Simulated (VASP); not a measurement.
# Zr7Ge (F-43m) in VASP: single point with PBE

Aim: the single point of Zr7Ge with PBE.

All numbers are computed with VASP 6.6.1; they aren't measurements. Logs are shortened: lines on timing, memory, paths and dates and some standing lists are left out, and cuts for length are marked.

## Step 1: The cell of the first run

It takes space group F-43m (No. 216, cubic). The conventional cell has a = 9.418 Å, b = 9.418 Å, c = 9.418 Å, α = 90.00°, β = 90.00°, γ = 90.00°. Within 3.4 Å of Zr (site symmetry 2mm) lie 5 Zr at 2.59 to 2.99 Å and 2 Ge at 3.34 Å. Within 3.4 Å of Zr (site symmetry -43m) lie 6 Zr at 2.59 Å. Within 4.4 Å of Ge (site symmetry -43m) lie 16 Zr at 3.34 to 4.08 Å.

The cell was generated, and may not be a known phase.

## Step 2: Single point, PBE

Input file INCAR:

```
SYSTEM = Zr7Ge
PREC     = Accurate       ! precision mode
ENCUT    = 500            ! plane-wave cutoff, eV
EDIFF    = 1E-6           ! SCF threshold, eV
ISMEAR   = 0              ! smearing method
SIGMA    = 0.2            ! smearing width, eV
LREAL    = .FALSE.        ! projectors in reciprocal space
LASPH    = .TRUE.         ! aspherical terms in the spheres
NELM     = 120            ! most SCF steps
ALGO     = Normal         ! electronic algorithm
ISIF     = 2              ! what is computed and relaxed
LWAVE    = .FALSE.        ! write WAVECAR
LCHARG   = .FALSE.        ! write CHGCAR
GGA      = PE             ! functional
NBANDS   = 59             ! bands
GGA_COMPAT= .FALSE.
```

Input file KPOINTS:

```
Automatic mesh
0
G
  3 3 3
  0 0 0
```

Input file POSCAR:

```
Zr7Ge
1.0
    0.0000000000      4.7088259706      4.7088259706
    4.7088259706      0.0000000000      4.7088259706
    4.7088259706      4.7088259706      0.0000000000
Zr Ge
7 1
Direct
    0.0251540424      0.4748459576      0.4748459576
    0.4748459576      0.0251540424      0.0251540424
    0.4748459576      0.0251540424      0.4748459576
    0.0251540424      0.4748459576      0.0251540424
    0.4748459576      0.4748459576      0.0251540424
    0.0251540424      0.0251540424      0.4748459576
    0.7500000000      0.7500000000      0.7500000000
    0.0000000000      0.0000000000      0.0000000000
```

Potentials or basis: VASP PAW PBE potentials, release 64 (Zr_sv, Ge_d).

Started as:

```
> cat potpaw_PBE.64/Zr_sv/POTCAR potpaw_PBE.64/Ge_d/POTCAR > POTCAR
> mpirun -np 1 vasp_std > vasp.out
```

OUTCAR:

```text
SYSTEM = Zr7Ge
   PREC = Accurate
   ENCUT = 500
   EDIFF = 1E-6
   ISMEAR = 0
   LREAL = .FALSE.
   LASPH = .TRUE.
   NELM = 120
   ISIF = 2
   GGA = PE

 ion  position               nearest neighbor table
   1  0.025  0.475  0.475-   7 2.59   4 2.99   5 2.99   6 2.99   3 2.99   8 3.34   8 3.34   6 3.66
                             4 3.66   3 3.66   5 3.66
   2  0.475  0.025  0.025-   7 2.59   4 2.99   5 2.99   6 2.99   3 2.99   8 3.34   8 3.34   6 3.66
                             4 3.66   3 3.66   5 3.66
   3  0.475  0.025  0.475-   7 2.59   2 2.99   5 2.99   6 2.99   1 2.99   8 3.34   8 3.34   6 3.66
                             1 3.66   2 3.66   5 3.66
   4  0.025  0.475  0.025-   7 2.59   2 2.99   5 2.99   6 2.99   1 2.99   8 3.34   8 3.34   6 3.66
                             1 3.66   2 3.66   5 3.66
   5  0.475  0.475  0.025-   7 2.59   2 2.99   3 2.99   4 2.99   1 2.99   8 3.34   8 3.34   2 3.66
                             4 3.66   3 3.66   1 3.66
   6  0.025  0.025  0.475-   7 2.59   2 2.99   3 2.99   4 2.99   1 2.99   8 3.34   8 3.34   4 3.66
                             1 3.66   2 3.66   3 3.66
   7  0.750  0.750  0.750-   1 2.59   2 2.59   3 2.59   4 2.59   5 2.59   6 2.59
   8  0.000  0.000  0.000-   2 3.34   4 3.34   6 3.34   1 3.34   3 3.34   6 3.34   1 3.34   4 3.34
                             5 3.34   2 3.34   3 3.34   5 3.34

  LATTYP: Found a face centered cubic cell.
 ALAT       =     9.4176519412

  Lattice vectors:

 A1 = (   0.0000000000,   4.7088259706,   4.7088259706)
 A2 = (   4.7088259706,   0.0000000000,   4.7088259706)
 A3 = (   4.7088259706,   4.7088259706,   0.0000000000)

Analysis of symmetry for initial positions (statically):
=====================================================================
 Subroutine PRICEL returns:
 Original cell was already a primitive cell.

 Routine SETGRP: Setting up the symmetry group for a
 face centered cubic supercell.

 Subroutine GETGRP returns: Found 24 space group operations
 (whereof 24 operations were pure point group operations)
 out of a pool of 48 trial point group operations.

The static configuration has the point symmetry T_d .

Analysis of symmetry for dynamics (positions and initial velocities):
=====================================================================
 Subroutine PRICEL returns:
 Original cell was already a primitive cell.

 Routine SETGRP: Setting up the symmetry group for a
 face centered cubic supercell.

 Subroutine GETGRP returns: Found 24 space group operations
 (whereof 24 operations were pure point group operations)
 out of a pool of 48 trial point group operations.

The dynamic configuration has the point symmetry T_d .

 Subroutine INISYM returns: Found 24 space group operations
 (whereof 24 operations are pure point group operations),
 and found     1 'primitive' translations

----------------------------------------------------------------------------------------

                                     Primitive cell

  volume of cell :     208.8180

  direct lattice vectors                    reciprocal lattice vectors
     0.000000000  4.708825971  4.708825971    -0.106183580  0.106183580  0.106183580
     4.708825971  0.000000000  4.708825971     0.106183580 -0.106183580  0.106183580
     4.708825971  4.708825971  0.000000000     0.106183580  0.106183580 -0.106183580

  length of vectors
     6.659285550  6.659285550  6.659285550     0.183915356  0.183915356  0.183915356

  position of ions in fractional coordinates (direct lattice)
     0.025154042  0.474845958  0.474845958
     0.474845958  0.025154042  0.025154042
     0.474845958  0.025154042  0.474845958
     0.025154042  0.474845958  0.025154042
     0.474845958  0.474845958  0.025154042
     0.025154042  0.025154042  0.474845958
     0.750000000  0.750000000  0.750000000
     0.000000000  0.000000000  0.000000000

  ion indices of the primitive-cell ions
   primitive index   ion index
                 1           1
                 2           2
                 3           3
                 4           4
                 5           5
                 6           6
                 7           7
                 8           8

----------------------------------------------------------------------------------------

 KPOINTS: Automatic mesh

Automatic generation of k-mesh.
 Grid dimensions read from file:
 generate k-points for:    3    3    3

 Generating k-lattice:

  Cartesian coordinates                     Fractional coordinates (reciprocal lattice)
    -0.035394527  0.035394527  0.035394527     0.333333333  0.000000000  0.000000000
     0.035394527 -0.035394527  0.035394527     0.000000000  0.333333333  0.000000000
     0.035394527  0.035394527 -0.035394527     0.000000000  0.000000000  0.333333333

  Length of vectors
     0.061305119  0.061305119  0.061305119

  Shift w.r.t. Gamma in fractional coordinates (k-lattice)
     0.000000000  0.000000000  0.000000000

 Subroutine IBZKPT returns following result:
 ===========================================

 Found      4 irreducible k-points:

 Following reciprocal coordinates:
            Coordinates               Weight
  0.000000  0.000000  0.000000      1.000000
  0.333333  0.000000  0.000000      8.000000
  0.333333  0.333333  0.000000      6.000000
 -0.333333  0.333333  0.000000     12.000000
   k-points           NKPTS =      4   k-points in BZ     NKDIM =      4   number of bands    NBANDS=     59
   number of dos      NEDOS =    301   number of ions     NIONS =      8
   total plane-waves  NPLWV = 125000
   dimension x,y,z NGX =    50 NGY =   50 NGZ =   50
   dimension x,y,z NGXF=   100 NGYF=  100 NGZF=  100
   ions per type =               7   1
   NGX,Y,Z   is equivalent  to a cutoff of  12.48, 12.48, 12.48 a.u.
   NGXF,Y,Z  is equivalent  to a cutoff of  24.96, 24.96, 24.96 a.u.
 SYSTEM =  Zr7Ge
   PREC   = accura    normal or accurate (medium, high low for compatibility)
   ISTART =      0    job   : 0-new  1-cont  2-samecut
   ICHARG =      2    charge: 1-file 2-atom 10-const
   ISPIN  =      1    spin polarized calculation?
   LNONCOLLINEAR =      F non collinear calculations
   LSORBIT =      F    spin-orbit coupling
   LASPH  =      T    aspherical Exc in radial PAW
   ENCUT  =  500.0 eV  36.75 Ry    6.06 a.u.  12.14 12.14 12.14*2*pi/ulx,y,z
   NELM   =    120;   NELMIN=  2; NELMDL= -5     # of ELM steps
   EDIFF  = 0.1E-05   stopping-criterion for ELM
   LREAL  =      F    real-space projection
   EDIFFG = 0.1E-04   stopping-criterion for IOM
   NSW    =      0    number of steps for IOM
   IBRION =     -1    ionic relax: 0-MD 1-quasi-New 2-CG
   NFREE  =      0    steps in history (QN), initial steepest desc. (CG)
   ISIF   =      2    stress and relaxation
   ISYM   =      2    0-nonsym 1-usesym 2-fastsym
   POTIM  = 0.5000    time-step for ionic-motion
   TEBEG  =    0.0;   TEEND  =   0.0 temperature during run
   PSTRESS=    0.0 pullay stress
   NELECT =      98.0000    total number of electrons
   NUPDOWN=      -1.0000    fix difference up-down
   EMIN   =  10.00;   EMAX   =-10.00  energy-range for DOS
   EFERMI =   0.00;   METHOD = LEGACY
   ISMEAR =     0;   SIGMA  =   0.20  broadening in eV -4-tet -1-fermi 0-gaus
   EFERMI_NEDOS =   21; number of points for ismear=-14 and -15
   IALGO  =     38    algorithm
   IMIX   =      4    mixing-type and parameters
     AMIX     =   0.40;   BMIX     =  1.00
     AMIX_MAG =   1.60;   BMIX_MAG =  1.00
  volume/ion in A,a.u.               =      26.10       176.15
  Fermi-wavevector in a.u.,A,eV,Ry     =   1.272216  2.404140 22.021489  1.618534
  Thomas-Fermi vector in A             =   2.405107
   LORBIT       =      0    0 simple, 1 ext, 2 COOP (PROOUT), +10 PAW based schemes
   GGA     = PE    functional components
   LHFCALC =     F    Hartree Fock is set to
   AEXX    =    0.0000 exact exchange contribution
   IVDW    =     0    specifies the selected vdW correction
   LEPSILON=     F    determine dielectric tensor
   LRPA    =     F    only Hartree local field effects (RPA)
 non-spin polarized calculation
 Gauss-broadening in eV      SIGMA  =   0.20
  energy-cutoff  :      500.00
  volume of cell :      208.82
 maximum number of plane-waves:      5330
 NGX is ok and might be reduce to    50

 number of electron      98.0000013 magnetization

 Free energy of the ion-electron system (eV)
  ---------------------------------------------------
  ext. energy  EPLUGINS =         0.00000000
  ---------------------------------------------------
  free energy    TOTEN  =       -57.10834903 eV

  energy without entropy =      -56.81652455  energy(sigma->0) =      -56.96243679

 E-fermi :   6.9469     XC(G=0): -10.2332

 val. band max:        6.9458396151   @ k =  -0.3333   0.3333   0.0000
 cond. band min:       6.9542408135   @ k =   0.3333   0.3333   0.0000
 fundamental gap:      0.0084011984
 Fermi energy:         6.9469016617

 k-point     1 :       0.0000    0.0000    0.0000
  band No.  band energies     occupation
      1     -41.9749      2.00000
      2     -41.8127      2.00000
      3     -41.8127      2.00000
      4     -41.8127      2.00000
      5     -41.7565      2.00000
      6     -41.7565      2.00000
[... 51 lines left out ...]
     58       8.8507      0.00000
     59       8.8507      0.00000

 k-point     2 :       0.3333    0.0000    0.0000
  band No.  band energies     occupation
      1     -41.9392      2.00000
      2     -41.8527      2.00000
      3     -41.8084      2.00000
      4     -41.8084      2.00000
      5     -41.7609      2.00000
      6     -41.7609      2.00000
[... 51 lines left out ...]
     58       9.2859      0.00000
     59       9.3208      0.00000

 k-point     3 :       0.3333    0.3333    0.0000
  band No.  band energies     occupation
      1     -41.9352      2.00000
      2     -41.8319      2.00000
      3     -41.8128      2.00000
      4     -41.8128      2.00000
      5     -41.7830      2.00000
      6     -41.7564      2.00000
[... 51 lines left out ...]
     58       8.6619      0.00000
     59       8.6713      0.00000

 k-point     4 :      -0.3333    0.3333    0.0000
  band No.  band energies     occupation
      1     -41.9114      2.00000
      2     -41.8629      2.00000
      3     -41.8130      2.00000
      4     -41.8085      2.00000
      5     -41.7770      2.00000
      6     -41.7609      2.00000
[... 51 lines left out ...]
     58       8.8657      0.00000
     59       8.9615      0.00000

------------------------ aborting loop because EDIFF is reached ----------------------------------------

  FORCE on cell =-STRESS in cart. coord.  units (eV):
  Direction    XX          YY          ZZ          XY          YZ          ZX
  --------------------------------------------------------------------------------------
  -------------------------------------------------------------------------------------
  Total       -0.0381597     -0.0381597     -0.0381597      0.0000000      0.0000000      0.0000000
  in kB       -0.2927840     -0.2927840     -0.2927840      0.0000000      0.0000000      0.0000000
  external PRESSURE =      -0.2927840 kB  Pullay stress =       0.0000000 kB

 VOLUME and BASIS-vectors are now :
 -----------------------------------------------------------------------------
  energy-cutoff  :      500.00
  volume of cell :      208.82
      direct lattice vectors                 reciprocal lattice vectors
     0.000000000  4.708825971  4.708825971    -0.106183580  0.106183580  0.106183580
     4.708825971  0.000000000  4.708825971     0.106183580 -0.106183580  0.106183580
     4.708825971  4.708825971  0.000000000     0.106183580  0.106183580 -0.106183580

 POSITION                                       TOTAL-FORCE (eV/Angst)
 -----------------------------------------------------------------------------------
      4.47193      2.35441      2.35441        -0.081104      0.000000      0.000000
      0.23689      2.35441      2.35441         0.081104      0.000000      0.000000
      2.35441      4.47193      2.35441         0.000000     -0.081104      0.000000
      2.35441      0.23689      2.35441         0.000000      0.081104      0.000000
      2.35441      2.35441      4.47193         0.000000      0.000000     -0.081104
      2.35441      2.35441      0.23689         0.000000      0.000000      0.081104
      7.06324      7.06324      7.06324         0.000000      0.000000      0.000000
      0.00000      0.00000      0.00000         0.000000      0.000000      0.000000
 -----------------------------------------------------------------------------------
    total drift:                                0.000001      0.000001      0.000001

  FREE ENERGIE OF THE ION-ELECTRON SYSTEM (eV)
  ---------------------------------------------------
  free  energy   TOTEN  =       -57.1083490260 eV

  energy  without entropy=      -56.8165245511  energy(sigma->0) =      -56.96243679
```

Run time: 2.5 min. Hardware: 1 thread of Intel Xeon 8481C, shared host; peak memory 0.34 GiB.

Results:

* Free energy: -57.1083 eV
* Pressure: 0.0 GPa
* Largest force: 0.081 eV/Å
* Band gap on the k mesh: 0.01 eV (least direct gap 0.02 eV)

Forces on the atoms (eV/Å):
```
Zr  -0.081  0.000  0.000
Zr   0.081  0.000  0.000
Zr   0.000 -0.081  0.000
Zr   0.000  0.081  0.000
Zr   0.000  0.000 -0.081
Zr   0.000  0.000  0.081
Zr   0.000  0.000  0.000
Ge   0.000  0.000  0.000
```

Levels at points of the mesh, in eV from the valence-band top:
```
           k point  band 47  band 48  band 49  band 50  band 51  band 52
(0.00, 0.00, 0.00)    -1.12    -0.09    -0.09     0.61     0.61     0.61
```

Caveat: an odd mesh through Γ misses points on the zone boundary, where band edges can lie.
